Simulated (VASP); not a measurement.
# Ta (Im-3m) in VASP: a series of runs, part 2 of 2

VASP 6.6.1. The steps go on from the part before.

### Step 3. Single point, PBEsol (16.60 Å³/atom)

This run uses another cell than the first one, of 16.60 Å³/atom.

INCAR reads:

```
SYSTEM = Ta
  ALGO = Normal
  EDIFF = 1E-6
  ENCUT = 500
  GGA = PS
  GGA_COMPAT = .FALSE.
  ISIF = 2
  ISMEAR = -1
  LASPH = .TRUE.
  LCHARG = .FALSE.
  LREAL = .FALSE.
  LWAVE = .FALSE.
  NBANDS = 12
  NELM = 120
  PREC = Accurate
  SIGMA = 0.05
```

KPOINTS reads:

```
k-points
0
G
  18 18 18
  0 0 0
```

POSCAR reads:

```
Ta
1.0
   -1.6068575586      1.6068575586      1.6068575586
    1.6068575586     -1.6068575586      1.6068575586
    1.6068575586      1.6068575586     -1.6068575586
Ta
1
Direct
    0.0000000000      0.0000000000      0.0000000000
```

Potentials or basis: VASP PAW PBE potentials, release 64 (Ta_pv).

On the command line:

```console
$ cat potpaw_PBE.64/Ta_pv/POTCAR > POTCAR
$ mpirun -np 1 vasp_std > vasp.out
```

OUTCAR:

```text
SYSTEM = Ta
   EDIFF = 1E-6
   ENCUT = 500
   GGA = PS
   ISIF = 2
   ISMEAR = -1
   LASPH = .TRUE.
   LREAL = .FALSE.
   NELM = 120
   PREC = Accurate

 ion  position               nearest neighbor table
   1  0.000  0.000  0.000-

  LATTYP: Found a body centered cubic cell.
 ALAT       =     3.2137151172

  Lattice vectors:

 A1 = (  -1.6068575586,   1.6068575586,   1.6068575586)
 A2 = (   1.6068575586,  -1.6068575586,   1.6068575586)
 A3 = (   1.6068575586,   1.6068575586,  -1.6068575586)

Analysis of symmetry for initial positions (statically):
=====================================================================
 Subroutine PRICEL returns:
 Original cell was already a primitive cell.

 Routine SETGRP: Setting up the symmetry group for a
 body centered cubic supercell.

 Subroutine GETGRP returns: Found 48 space group operations
 (whereof 48 operations were pure point group operations)
 out of a pool of 48 trial point group operations.

The static configuration has the point symmetry O_h .

Analysis of symmetry for dynamics (positions and initial velocities):
=====================================================================
 Subroutine PRICEL returns:
 Original cell was already a primitive cell.

 Routine SETGRP: Setting up the symmetry group for a
 body centered cubic supercell.

 Subroutine GETGRP returns: Found 48 space group operations
 (whereof 48 operations were pure point group operations)
 out of a pool of 48 trial point group operations.

The dynamic configuration has the point symmetry O_h .

 Subroutine INISYM returns: Found 48 space group operations
 (whereof 48 operations are pure point group operations),
 and found     1 'primitive' translations

----------------------------------------------------------------------------------------

                                     Primitive cell

  volume of cell :      16.5956

  direct lattice vectors                    reciprocal lattice vectors
    -1.606857559  1.606857559  1.606857559     0.000000000  0.311166349  0.311166349
     1.606857559 -1.606857559  1.606857559     0.311166349  0.000000000  0.311166349
     1.606857559  1.606857559 -1.606857559     0.311166349  0.311166349  0.000000000

  length of vectors
     2.783158932  2.783158932  2.783158932     0.440055671  0.440055671  0.440055671

  position of ions in fractional coordinates (direct lattice)
     0.000000000  0.000000000  0.000000000

  ion indices of the primitive-cell ions
   primitive index   ion index
                 1           1

----------------------------------------------------------------------------------------

 KPOINTS: k-points

Automatic generation of k-mesh.
 Grid dimensions read from file:
 generate k-points for:   18   18   18

 Generating k-lattice:

  Cartesian coordinates                     Fractional coordinates (reciprocal lattice)
     0.000000000  0.017287019  0.017287019     0.055555556  0.000000000  0.000000000
     0.017287019  0.000000000  0.017287019     0.000000000  0.055555556  0.000000000
     0.017287019  0.017287019  0.000000000     0.000000000  0.000000000  0.055555556

  Length of vectors
     0.024447537  0.024447537  0.024447537

  Shift w.r.t. Gamma in fractional coordinates (k-lattice)
     0.000000000  0.000000000  0.000000000

 Subroutine IBZKPT returns following result:
 ===========================================

 Found    195 irreducible k-points:

 Following reciprocal coordinates:
            Coordinates               Weight
  0.000000  0.000000  0.000000      1.000000
  0.055556  0.000000  0.000000     12.000000
  0.111111  0.000000  0.000000     12.000000
  0.166667  0.000000  0.000000     12.000000
  0.222222  0.000000  0.000000     12.000000
  0.277778  0.000000  0.000000     12.000000
[... 16 lines left out ...]
  0.333333  0.111111  0.000000     48.000000
  0.388889  0.111111  0.000000     48.000000
 [... further k-points ...]
   k-points           NKPTS =    195   k-points in BZ     NKDIM =    195   number of bands    NBANDS=     12
   number of dos      NEDOS =    301   number of ions     NIONS =      1
   total plane-waves  NPLWV =   8000
   dimension x,y,z NGX =    20 NGY =   20 NGZ =   20
   dimension x,y,z NGXF=    40 NGYF=   40 NGZF=   40
   ions per type =               1
   NGX,Y,Z   is equivalent  to a cutoff of  11.95, 11.95, 11.95 a.u.
   NGXF,Y,Z  is equivalent  to a cutoff of  23.89, 23.89, 23.89 a.u.
 SYSTEM =  Ta
   PREC   = accura    normal or accurate (medium, high low for compatibility)
   ISTART =      0    job   : 0-new  1-cont  2-samecut
   ICHARG =      2    charge: 1-file 2-atom 10-const
   ISPIN  =      1    spin polarized calculation?
   LNONCOLLINEAR =      F non collinear calculations
   LSORBIT =      F    spin-orbit coupling
   LASPH  =      T    aspherical Exc in radial PAW
   ENCUT  =  500.0 eV  36.75 Ry    6.06 a.u.   5.07  5.07  5.07*2*pi/ulx,y,z
   NELM   =    120;   NELMIN=  2; NELMDL= -5     # of ELM steps
   EDIFF  = 0.1E-05   stopping-criterion for ELM
   LREAL  =      F    real-space projection
   EDIFFG = 0.1E-04   stopping-criterion for IOM
   NSW    =      0    number of steps for IOM
   IBRION =     -1    ionic relax: 0-MD 1-quasi-New 2-CG
   NFREE  =      0    steps in history (QN), initial steepest desc. (CG)
   ISIF   =      2    stress and relaxation
   ISYM   =      2    0-nonsym 1-usesym 2-fastsym
   POTIM  = 0.5000    time-step for ionic-motion
   TEBEG  =    0.0;   TEEND  =   0.0 temperature during run
   PSTRESS=    0.0 pullay stress
   NELECT =      11.0000    total number of electrons
   NUPDOWN=      -1.0000    fix difference up-down
   EMIN   =  10.00;   EMAX   =-10.00  energy-range for DOS
   EFERMI =   0.00;   METHOD = LEGACY
   ISMEAR =    -1;   SIGMA  =   0.05  broadening in eV -4-tet -1-fermi 0-gaus
   EFERMI_NEDOS =   21; number of points for ismear=-14 and -15
   IALGO  =     38    algorithm
   IMIX   =      4    mixing-type and parameters
     AMIX     =   0.40;   BMIX     =  1.00
     AMIX_MAG =   1.60;   BMIX_MAG =  1.00
  volume/ion in A,a.u.               =      16.60       111.99
  Fermi-wavevector in a.u.,A,eV,Ry     =   1.427387  2.697370 27.720961  2.037433
  Thomas-Fermi vector in A             =   2.547562
   LORBIT       =      0    0 simple, 1 ext, 2 COOP (PROOUT), +10 PAW based schemes
   GGA     = PS    functional components
   LHFCALC =     F    Hartree Fock is set to
   AEXX    =    0.0000 exact exchange contribution
   IVDW    =     0    specifies the selected vdW correction
   LEPSILON=     F    determine dielectric tensor
   LRPA    =     F    only Hartree local field effects (RPA)
 non-spin polarized calculation
  energy-cutoff  :      500.00
  volume of cell :       16.60
 maximum number of plane-waves:       434
   NGX = 11   NGY = 11   NGZ = 11

 number of electron      10.9999996 magnetization

 Free energy of the ion-electron system (eV)
  ---------------------------------------------------
  ext. energy  EPLUGINS =         0.00000000
  ---------------------------------------------------
  free energy    TOTEN  =       -12.50966388 eV

  energy without entropy =      -12.50043829  energy(sigma->0) =      -12.50505109

 E-fermi :   5.9908     XC(G=0): -13.1534

 val. band max:        5.9880151702   @ k =  -0.3333   0.3333   0.1667
 cond. band min:       6.0037803782   @ k =  -0.2222   0.2222   0.1111
 fundamental gap:      0.0157652080
 Fermi energy:         5.9907782567

 k-point     1 :       0.0000    0.0000    0.0000
  band No.  band energies     occupation
      1     -26.6935      2.00000
      2     -26.6935      2.00000
      3     -26.6935      2.00000
      4      -2.2364      2.00000
      5       6.7109      0.00000
      6       6.7109      0.00000
      7       6.7109      0.00000
      8      10.2816      0.00000
      9      10.2816      0.00000
     10      21.4293      0.00000
     11      21.4293      0.00000
     12      21.4293      0.00000
[... 331 lines left out ...]
 k-point    24 :       0.3889    0.1111    0.0000
  band No.  band energies     occupation
      1     -28.1372      2.00000
      2     -27.2277      2.00000
      3     -26.7745      2.00000
      4       1.6824      2.00000
      5       4.3346      2.00000
      6       6.9293      0.00000
      7      10.0626      0.00000
      8      11.5248      0.00000
      9      14.7333      0.00000
     10      18.6844      0.00000
     11      19.6454      0.00000
     12      20.9743      0.00000

 [... further k-points ...]

------------------------ aborting loop because EDIFF is reached ----------------------------------------

  FORCE on cell =-STRESS in cart. coord.  units (eV):
  Direction    XX          YY          ZZ          XY          YZ          ZX
  --------------------------------------------------------------------------------------
  -------------------------------------------------------------------------------------
  Total        1.5401950      1.5401950      1.5401950      0.0000000      0.0000000     -0.0000000
  in kB      148.6942491    148.6942491    148.6942491      0.0000000      0.0000000     -0.0000000
  external PRESSURE =     148.6942491 kB  Pullay stress =       0.0000000 kB

 VOLUME and BASIS-vectors are now :
 -----------------------------------------------------------------------------
  energy-cutoff  :      500.00
  volume of cell :       16.60
      direct lattice vectors                 reciprocal lattice vectors
    -1.606857559  1.606857559  1.606857559     0.000000000  0.311166349  0.311166349
     1.606857559 -1.606857559  1.606857559     0.311166349  0.000000000  0.311166349
     1.606857559  1.606857559 -1.606857559     0.311166349  0.311166349  0.000000000

 POSITION                                       TOTAL-FORCE (eV/Angst)
 -----------------------------------------------------------------------------------
      0.00000      0.00000      0.00000        -0.000000      0.000000     -0.000000
 -----------------------------------------------------------------------------------
    total drift:                                0.000000     -0.000000      0.000000

  FREE ENERGIE OF THE ION-ELECTRON SYSTEM (eV)
  ---------------------------------------------------
  free  energy   TOTEN  =       -12.5096638843 eV

  energy  without entropy=      -12.5004382884  energy(sigma->0) =      -12.50505109
```

It took 22 s on 1 thread of Intel Xeon (Emerald Rapids), shared host; peak memory 0.15 GiB.

Results:

- Free energy: -12.5097 eV
- Pressure: 14.9 GPa
- Band gap on the k mesh: zero (an odd number of electrons rules out a gap without spin polarisation)

Caveat: the cell stands under pressure; the PAW data sets were made with another functional, which shifts forces and pressure a little; spin-orbit coupling is left out, which moves the levels of the heavy elements.

### Step 4. Single point, PBEsol (12.71 Å³/atom)

This run uses another cell than the first one, of 12.71 Å³/atom.

INCAR reads:

```
PREC     = Accurate       # precision mode
ENCUT    = 500            # plane-wave cutoff, eV
EDIFF    = 1E-6           # SCF threshold, eV
ISMEAR   = -1             # smearing method
SIGMA    = 0.05           # smearing width, eV
LREAL    = F              # projectors in reciprocal space
LASPH    = T              # aspherical terms in the spheres
NELM     = 120            # most SCF steps
ALGO     = Normal         # electronic algorithm
ISIF     = 2              # what is computed and relaxed
LWAVE    = F              # write WAVECAR
LCHARG   = F              # write CHGCAR
GGA      = PS             # functional
NBANDS   = 12             # bands
GGA_COMPAT= F
```

KPOINTS reads:

```
regular mesh
0
Gamma
  18 18 18
```

POSCAR reads:

```
Ta
1.0
   -1.4702084944      1.4702084944      1.4702084944
    1.4702084944     -1.4702084944      1.4702084944
    1.4702084944      1.4702084944     -1.4702084944
Ta
1
Direct
    0.0000000000      0.0000000000      0.0000000000
```

On the command line:

```console
$ cat potpaw_PBE.64/Ta_pv/POTCAR > POTCAR
$ mpirun -np 1 vasp_std > vasp.out
```

It took 29 s on 1 thread of Intel Xeon 8481C, shared host; peak memory 0.14 GiB.

Results (log left out):

```yaml
Free_energy: -11.0286 eV
Pressure: 126.9 GPa
Band_gap_on_the_k_mesh: zero (an odd number of electrons rules out a gap without spin polarisation)
```

Levels at points of the mesh, in eV from the Fermi level:
| k point | band 3 | band 4 | band 5 | band 6 | band 7 | band 8 |
| --- | --- | --- | --- | --- | --- | --- |
| (0.00, 0.00, 0.00) | -31.70 | -9.12 | 0.40 | 0.40 | 0.40 | 5.05 |
| (0.50, 0.00, 0.00) | -31.76 | -6.41 | -3.10 | 4.04 | 5.36 | 6.82 |
| (0.50, 0.50, 0.50) | -33.96 | -6.61 | -6.61 | 9.99 | 9.99 | 9.99 |

Caveat: the cell stands under pressure; the PAW data sets were made with another functional, which shifts forces and pressure a little; spin-orbit coupling is left out, which moves the levels of the heavy elements.

### Step 5. Overview

```tsv
cell	gap on the mesh (eV)	pressure (GPa)
a = 2.723 Å, angles 109.5°, 1 atom	none	34.6
a = 2.783 Å, angles 109.5°, 1 atom	none	14.9
a = 2.546 Å, angles 109.5°, 1 atom	none	126.9
```

Alike in all rows: task single point; level PBEsol; potentials or basis VASP PAW PBE potentials, release 64 (Ta_pv); no spin polarisation; k mesh 18 × 18 × 18; cutoff (eV) 500; smearing fermi-dirac 0.05 eV.

Caveats: the cell stands under pressure; the PAW data sets were made with another functional, which shifts forces and pressure a little; spin-orbit coupling is left out, which moves the levels of the heavy elements.

Absolute energies hang on the potentials; compare differences alone.
